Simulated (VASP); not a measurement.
Input of a VASP 6.6.1 run:

INCAR

```
SYSTEM = Ta
ALGO = Normal
EDIFF = 1E-6
ENCUT = 500
GGA = PS
GGA_COMPAT = .False.
ISIF = 2
ISMEAR = 0
LASPH = .True.
LCHARG = .False.
LREAL = .False.
LWAVE = .False.
NBANDS = 12
NELM = 120
PREC = Accurate
SIGMA = 0.1
```

KPOINTS

```
k-points
0
Gamma
  9 9 9
  0 0 0
```

Contents of POSCAR:

```
Ta
1.0
    2.3063957474      1.3315982056      0.9571060124
   -2.3063957474      1.3315982056      0.9571060124
    0.0000000000     -2.6631964112      0.9571060125
Ta
1
Direct
    0.5000000000      0.5000000000      0.5000000000
```

Potentials or basis: VASP PAW PBE potentials, release 64 (Ta_pv).

Launch:

```bash
$ cat potpaw_PBE.64/Ta_pv/POTCAR > POTCAR
$ mpirun -np 1 vasp_std > vasp.out
```

Question: Predict the pressure.

Answer: 0.2 GPa.

Question: What does it give for the band gap on the k mesh?

Answer: Zero (an odd number of electrons rules out a gap without spin polarisation).

Stress tensor (GPa, compression positive):
```
0.23 0.00 0.00
0.00 0.23 0.00
0.00 0.00 0.13
```

Caveat: the PAW data sets were made with another functional, which shifts forces and pressure a little; spin-orbit coupling is left out, which moves the levels of the heavy elements.

Cost: the PBEsol single point behind this took 8.9 s of wall time on one MPI rank of Intel Xeon 8481C. The host was shared, so the time is rough.
